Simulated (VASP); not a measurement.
# Al3BSb2 (P-6m2) in VASP: relaxation of cell and atoms with PBE

Aim: the relaxation of cell and atoms of Al3BSb2 with PBE.

All numbers are computed with VASP 6.6.1; they aren't measurements. Logs are shortened: lines on timing, memory, paths and dates and some standing lists are left out, and cuts for length are marked.

## (1) The cell of the first run

Symmetry: P-6m2, No. 187, hexagonal system. Conventional cell: a = 5.028 Å, b = 5.028 Å, c = 5.763 Å, α = 90.00°, β = 90.00°, γ = 120.00°. Al (site symmetry mm2) has 4 Al at 2.40 to 2.63 Å and 4 Sb at 2.52 to 3.26 Å within 3.3 Å. B (site symmetry -6m2) has 5 Sb at 2.88 to 2.90 Å and 12 Al at 3.82 Å within 3.9 Å. Sb (site symmetry -6m2) has 6 Al at 2.52 Å and 2 B at 2.88 Å within 3.3 Å. Within 3.8 Å of Sb (site symmetry -6m2) lie 3 B at 2.90 Å and 6 Al at 3.26 Å.

The cell was generated, and may not be a known phase.

## (2) Relaxation of cell and atoms, PBE

The input, INCAR:

```
PREC = Accurate ; ENCUT = 500
EDIFF = 1E-7 ; ISMEAR = 0
SIGMA = 0.2 ; LREAL = False
LASPH = True ; NELM = 120
ALGO = Normal ; ISIF = 3
LWAVE = False ; LCHARG = False
GGA = PE ; IBRION = 2
NSW = 36 ; EDIFFG = -0.08
GGA_COMPAT = False ; NELMIN = 4
```

The input, KPOINTS:

```
Automatic mesh
0
Gamma
  4 4 3
```

The input, POSCAR:

```
Al3BSb2
1.0
    5.0284794800      0.0000000000      0.0000000000
   -2.5142397400      4.3547909800      0.0000000000
    0.0000000000      0.0000000000      5.7626177500
Al B Sb
3 1 2
Direct
    0.8407263600      0.1592736400      0.0000000000
    0.8407263600      0.6814527300      0.0000000000
    0.3185472700      0.1592736400      0.0000000000
    0.3333333300      0.6666666700      0.5000000000
    0.3333333300      0.6666666700      0.0000000000
    0.6666666700      0.3333333300      0.5000000000
```

Potentials or basis: VASP PAW PBE potentials, release 64 (Al, B, Sb).

On the command line:

```console
cat potpaw_PBE.64/Al/POTCAR potpaw_PBE.64/B/POTCAR potpaw_PBE.64/Sb/POTCAR > POTCAR
mpirun -np 1 vasp_std > vasp.out
```

OUTCAR:

```text
PREC = Accurate
   ENCUT = 500
   EDIFF = 1E-7
   ISMEAR = 0
   LREAL = False
   LASPH = True
   NELM = 120
   ISIF = 3
   GGA = PE
   IBRION = 2
   NSW = 36
   EDIFFG = -0.08
   NELMIN = 4

 ion  position               nearest neighbor table
   1  0.841  0.159  0.000-   3 2.40   2 2.40   5 2.52   5 2.52   3 2.63   2 2.63   6 3.26   6 3.26

   2  0.841  0.681  0.000-   1 2.40   3 2.40   5 2.52   5 2.52   1 2.63   3 2.63   6 3.26   6 3.26

   3  0.319  0.159  0.000-   1 2.40   2 2.40   5 2.52   5 2.52   1 2.63   2 2.63   6 3.26   6 3.26

   4  0.333  0.667  0.500-   5 2.88   5 2.88   6 2.90   6 2.90   6 2.90
   5  0.333  0.667  0.000-   2 2.52   2 2.52   1 2.52   3 2.52   3 2.52   1 2.52   4 2.88   4 2.88

   6  0.667  0.333  0.500-   4 2.90   4 2.90   4 2.90   1 3.26   1 3.26   3 3.26   3 3.26   2 3.26
                             2 3.26

  LATTYP: Found a hexagonal cell.
 ALAT       =     5.0284794800
 C/A-ratio  =     1.1459960755

  Lattice vectors:

 A1 = (   5.0284794800,   0.0000000000,   0.0000000000)
 A2 = (  -2.5142397400,   4.3547909800,   0.0000000000)
 A3 = (   0.0000000000,   0.0000000000,   5.7626177500)

Analysis of symmetry for initial positions (statically):
=====================================================================
 Subroutine PRICEL returns:
 Original cell was already a primitive cell.

 Routine SETGRP: Setting up the symmetry group for a
 hexagonal supercell.

 Subroutine GETGRP returns: Found 12 space group operations
 (whereof 12 operations were pure point group operations)
 out of a pool of 24 trial point group operations.

The static configuration has the point symmetry D_3h.

Analysis of symmetry for dynamics (positions and initial velocities):
=====================================================================
 Subroutine PRICEL returns:
 Original cell was already a primitive cell.

 Routine SETGRP: Setting up the symmetry group for a
 hexagonal supercell.

 Subroutine GETGRP returns: Found 12 space group operations
 (whereof 12 operations were pure point group operations)
 out of a pool of 24 trial point group operations.

The dynamic configuration has the point symmetry D_3h.

 Subroutine INISYM returns: Found 12 space group operations
 (whereof 12 operations are pure point group operations),
 and found     1 'primitive' translations

----------------------------------------------------------------------------------------

                                     Primitive cell

  volume of cell :     126.1897

  direct lattice vectors                    reciprocal lattice vectors
     5.028479480  0.000000000  0.000000000     0.198867273  0.114816073  0.000000000
    -2.514239740  4.354790980  0.000000000     0.000000000  0.229632146  0.000000000
     0.000000000  0.000000000  5.762617750     0.000000000  0.000000000  0.173532246

  length of vectors
     5.028479480  5.028479487  5.762617750     0.229632147  0.229632146  0.173532246

  position of ions in fractional coordinates (direct lattice)
     0.840726360  0.159273640  0.000000000
     0.840726360  0.681452730  0.000000000
     0.318547270  0.159273640  0.000000000
     0.333333330  0.666666670  0.500000000
     0.333333330  0.666666670  0.000000000
     0.666666670  0.333333330  0.500000000

  ion indices of the primitive-cell ions
   primitive index   ion index
                 1           1
                 2           2
                 3           3
                 4           4
                 5           5
                 6           6

----------------------------------------------------------------------------------------

 KPOINTS: Automatic mesh

Automatic generation of k-mesh.
 Grid dimensions read from file:
 generate k-points for:    4    4    3

 Generating k-lattice:

  Cartesian coordinates                     Fractional coordinates (reciprocal lattice)
     0.049716818  0.028704018  0.000000000     0.250000000  0.000000000  0.000000000
     0.000000000  0.057408037  0.000000000     0.000000000  0.250000000  0.000000000
     0.000000000  0.000000000  0.057844082     0.000000000  0.000000000  0.333333333

  Length of vectors
     0.057408037  0.057408037  0.057844082

  Shift w.r.t. Gamma in fractional coordinates (k-lattice)
     0.000000000  0.000000000  0.000000000

 Subroutine IBZKPT returns following result:
 ===========================================

 Found      8 irreducible k-points:

 Following reciprocal coordinates:
            Coordinates               Weight
  0.000000  0.000000  0.000000      1.000000
  0.250000  0.000000  0.000000      6.000000
  0.500000  0.000000  0.000000      3.000000
  0.250000  0.250000  0.000000      6.000000
  0.000000  0.000000  0.333333      2.000000
  0.250000  0.000000  0.333333     12.000000
  0.500000  0.000000  0.333333      6.000000
  0.250000  0.250000  0.333333     12.000000
   k-points           NKPTS =      8   k-points in BZ     NKDIM =      8   number of bands    NBANDS=     15
   number of dos      NEDOS =    301   number of ions     NIONS =      6
   total plane-waves  NPLWV =  67200
   dimension x,y,z NGX =    40 NGY =   40 NGZ =   42
   dimension x,y,z NGXF=    80 NGYF=   80 NGZF=   84
   ions per type =               3   1   2
   NGX,Y,Z   is equivalent  to a cutoff of  13.22, 13.22, 12.12 a.u.
   NGXF,Y,Z  is equivalent  to a cutoff of  26.45, 26.45, 24.23 a.u.
 SYSTEM =  unknown system
   PREC   = accura    normal or accurate (medium, high low for compatibility)
   ISTART =      0    job   : 0-new  1-cont  2-samecut
   ICHARG =      2    charge: 1-file 2-atom 10-const
   ISPIN  =      1    spin polarized calculation?
   LNONCOLLINEAR =      F non collinear calculations
   LSORBIT =      F    spin-orbit coupling
   LASPH  =      T    aspherical Exc in radial PAW
   ENCUT  =  500.0 eV  36.75 Ry    6.06 a.u.   9.17  9.17 10.51*2*pi/ulx,y,z
   NELM   =    120;   NELMIN=  4; NELMDL= -5     # of ELM steps
   EDIFF  = 0.1E-06   stopping-criterion for ELM
   LREAL  =      F    real-space projection
   EDIFFG = -.8E-01   stopping-criterion for IOM
   NSW    =     36    number of steps for IOM
   IBRION =      2    ionic relax: 0-MD 1-quasi-New 2-CG
   NFREE  =      1    steps in history (QN), initial steepest desc. (CG)
   ISIF   =      3    stress and relaxation
   ISYM   =      2    0-nonsym 1-usesym 2-fastsym
   POTIM  = 0.5000    time-step for ionic-motion
   TEBEG  =    0.0;   TEEND  =   0.0 temperature during run
   PSTRESS=    0.0 pullay stress
   NELECT =      22.0000    total number of electrons
   NUPDOWN=      -1.0000    fix difference up-down
   EMIN   =  10.00;   EMAX   =-10.00  energy-range for DOS
   EFERMI =   0.00;   METHOD = LEGACY
   ISMEAR =     0;   SIGMA  =   0.20  broadening in eV -4-tet -1-fermi 0-gaus
   EFERMI_NEDOS =   21; number of points for ismear=-14 and -15
   IALGO  =     38    algorithm
   IMIX   =      4    mixing-type and parameters
     AMIX     =   0.40;   BMIX     =  1.00
     AMIX_MAG =   1.60;   BMIX_MAG =  1.00
  volume/ion in A,a.u.               =      21.03       141.93
  Fermi-wavevector in a.u.,A,eV,Ry     =   0.914551  1.728250 11.379954  0.836403
  Thomas-Fermi vector in A             =   2.039190
   LORBIT       =      0    0 simple, 1 ext, 2 COOP (PROOUT), +10 PAW based schemes
   GGA     = PE    functional components
   LHFCALC =     F    Hartree Fock is set to
   AEXX    =    0.0000 exact exchange contribution
   IVDW    =     0    specifies the selected vdW correction
   LEPSILON=     F    determine dielectric tensor
   LRPA    =     F    only Hartree local field effects (RPA)
 conjugate gradient relaxation of ions
 non-spin polarized calculation
 Gauss-broadening in eV      SIGMA  =   0.20
  energy-cutoff  :      500.00
  volume of cell :      126.19
 maximum number of plane-waves:      3226
 NGX is ok and might be reduce to    40

--------------------------------------- Ionic step        1  -------------------------------------------

 number of electron      21.9999999 magnetization

 Free energy of the ion-electron system (eV)
  ---------------------------------------------------
  ext. energy  EPLUGINS =         0.00000000
  ---------------------------------------------------
  free energy    TOTEN  =       -18.77303070 eV

  energy without entropy =      -18.70777397  energy(sigma->0) =      -18.74040234

------------------------ aborting loop because EDIFF is reached ----------------------------------------

  FORCE on cell =-STRESS in cart. coord.  units (eV):
  Direction    XX          YY          ZZ          XY          YZ          ZX
  --------------------------------------------------------------------------------------
  -------------------------------------------------------------------------------------
  Total       18.3603819     18.3603819     -5.3064221      0.0000000      0.0000000      0.0000000
  in kB      233.1140676    233.1140684    -67.3734155      0.0000000      0.0000000      0.0000000
  external PRESSURE =     132.9515735 kB  Pullay stress =       0.0000000 kB
[... 25 lines left out ...]
  energy  without entropy=      -18.7077739680  energy(sigma->0) =      -18.74040234

--------------------------------------- Ionic step        2  -------------------------------------------

 number of electron      22.0000000 magnetization

 E-fermi :   4.5205     XC(G=0):  -8.6917

 val. band max:        4.4273443258   @ k =   0.2500   0.0000   0.0000
 cond. band min:       4.5252752047   @ k =   0.2500   0.0000   0.3333
 fundamental gap:      0.0979308789
 Fermi energy:         4.5204700220

 k-point     1 :       0.0000    0.0000    0.0000
  band No.  band energies     occupation
      1      -6.5735      2.00000
      2      -3.9813      2.00000
      3      -0.8777      2.00000
      4       0.1512      2.00000
      5       0.1512      2.00000
      6       0.2458      2.00000
      7       1.1005      2.00000
      8       1.5266      2.00000
      9       1.5266      2.00000
     10       2.1195      2.00000
     11       2.9564      2.00000
     12       4.6013      0.56742
     13       4.6013      0.56742
     14       6.6007      0.00000
     15       6.6007      0.00000
[... 197 lines left out ...]
  FREE ENERGIE OF THE ION-ELECTRON SYSTEM (eV)
  ---------------------------------------------------
  free  energy   TOTEN  =       -20.7163716366 eV

  energy  without entropy=      -20.6280605874  energy(sigma->0) =      -20.67221611

[... ionic steps 4 to 12 ...]

--------------------------------------- Ionic step       13  -------------------------------------------

 number of electron      22.0000000 magnetization

------------------------ aborting loop because EDIFF is reached ----------------------------------------

  FORCE on cell =-STRESS in cart. coord.  units (eV):
  Direction    XX          YY          ZZ          XY          YZ          ZX
  --------------------------------------------------------------------------------------
  -------------------------------------------------------------------------------------
  Total        0.2267175      0.2267175     -0.7915489      0.0000000      0.0000000      0.0000000
  in kB        2.5886413      2.5886413     -9.0378391      0.0000000      0.0000000      0.0000000
  external PRESSURE =      -1.2868522 kB  Pullay stress =       0.0000000 kB
[... 65 lines left out ...]
  energy  without entropy=      -21.8204140857  energy(sigma->0) =      -21.85502937

--------------------------------------- Ionic step       15  -------------------------------------------

 number of electron      21.9999999 magnetization

 Free energy of the ion-electron system (eV)
  ---------------------------------------------------
  ext. energy  EPLUGINS =         0.00000000
  ---------------------------------------------------
  free energy    TOTEN  =       -21.89077804 eV

  energy without entropy =      -21.82118931  energy(sigma->0) =      -21.85598367

 E-fermi :   5.8231     XC(G=0):  -9.2022

 val. band max:        5.8229971237   @ k =   0.2500   0.2500   0.3333
 cond. band min:       5.8828128301   @ k =   0.5000   0.0000   0.0000
 fundamental gap:      0.0598157064
 Fermi energy:         5.8230506116

 k-point     1 :       0.0000    0.0000    0.0000
  band No.  band energies     occupation
      1      -6.2199      2.00000
      2      -3.8057      2.00000
      3       0.6918      2.00000
      4       0.7796      2.00000
      5       0.7796      2.00000
      6       0.9095      2.00000
      7       1.7353      2.00000
      8       1.7353      2.00000
      9       3.0373      2.00000
     10       3.4078      2.00000
     11       5.6462      1.78891
     12       7.1988      0.00000
     13       7.1988      0.00000
     14       7.8965      0.00000
     15       7.8965      0.00000
[... 157 lines left out ...]
  FREE ENERGIE OF THE ION-ELECTRON SYSTEM (eV)
  ---------------------------------------------------
  free  energy   TOTEN  =       -21.8907780363 eV

  energy  without entropy=      -21.8211893124  energy(sigma->0) =      -21.85598367

 reached required accuracy - stopping structural energy minimisation
```

It took 5.3 min on 1 thread of Intel Xeon 8481C, shared host; peak memory 0.26 GiB.

Results:

```yaml
Free_energy: -21.8908 eV
Relaxed_volume: 23.44 Å³/atom
Relaxed_cell: a = 6.041 Å, b = 6.041 Å, c = 4.450 Å, α = 90.00°, β = 90.00°, γ = 120.00°
Space_group_after_relaxing_to_0.1_Å: P-6m2 (No. 187)
Energy_gained_by_relaxing: 519.6 meV/atom
Ionic_steps: 15
Pressure_after_relaxing: -0.1 GPa
Largest_force_after_relaxing: 0.069 eV/Å
Band_gap_on_the_k_mesh: zero (bands 11 and 12 overlap by 0.04 eV)
```

Forces on the atoms (eV/Å):
```
Al   0.060 -0.035  0.000
Al   0.000  0.069  0.000
Al  -0.060 -0.035  0.000
B    0.000  0.000  0.000
Sb   0.000  0.000  0.000
Sb   0.000  0.000  0.000
```

Step by step:
| step | energy change (eV) | largest force (eV/Å) | pressure (GPa) | volume (Å³) |
| --- | --- | --- | --- | --- |
| 1 | 0.0000 | 1.8989 | 13.30 | 126.19 |
| 2 | -1.9111 | 0.2357 | -4.44 | 159.11 |
| 3 | -1.9433 | 0.0441 | -2.65 | 151.64 |
| 4 | -1.9493 | 0.0916 | -3.12 | 153.40 |
| 5 | -2.3068 | 0.4031 | -1.77 | 145.26 |
| 6 | -2.4962 | 0.6810 | 0.42 | 138.30 |
| 7 | -2.5253 | 1.3673 | 8.15 | 124.20 |
| 8 | -2.5550 | 0.9357 | 2.72 | 132.96 |
| 9 | -2.8861 | 0.6691 | 2.19 | 133.48 |
| 10 | -3.0249 | 0.4297 | 3.24 | 133.61 |
| 11 | -3.0372 | 0.4444 | 2.98 | 133.62 |
| 12 | -3.1107 | 0.1310 | -0.34 | 140.84 |
| 13 | -3.1111 | 0.1502 | -0.13 | 140.32 |
| 14 | -3.1166 | 0.1003 | -0.10 | 140.50 |
| 15 | -3.1177 | 0.0694 | -0.07 | 140.63 |

Final structure:
```
CELL_PARAMETERS angstrom
6.04084 0.00000 0.00000
-3.02042 5.23152 0.00000
0.00000 0.00000 4.44980
ATOMIC_POSITIONS crystal
Al 0.84060 0.15940 0.00000
Al 0.84060 0.68120 0.00000
Al 0.31880 0.15940 0.00000
B 0.33333 0.66667 0.50000
Sb 0.33333 0.66667 0.00000
Sb 0.66667 0.33333 0.50000
```

Levels at points of the mesh, in eV from the Fermi level:
| k point | band 7 | band 8 | band 9 | band 10 | band 11 | band 12 | band 13 | band 14 | band 15 |
| --- | --- | --- | --- | --- | --- | --- | --- | --- | --- |
| (0.00, 0.00, 0.00) | -4.09 | -4.09 | -2.79 | -2.42 | -0.18 | 1.38 | 1.38 | 2.07 | 2.07 |
| (0.50, 0.00, 0.00) | -2.70 | -2.61 | -1.98 | -1.61 | -0.88 | 0.06 | 1.13 | 1.30 | 1.37 |

Caveat: the k points lie up to 0.47 Å⁻¹ apart in the final cell; semilocal functionals underestimate gaps, and a narrow one can read as zero; a cell axis changed by over 15 % at a fixed basis, so the end point is rough; spin-orbit coupling is left out, which moves the levels of the heavy elements; the relaxation stopped at a loose force limit of 0.08 eV/Å, so its end isn't a converged minimum.

The gap in the log of VASP goes by the Fermi energy; the results here count the filled bands.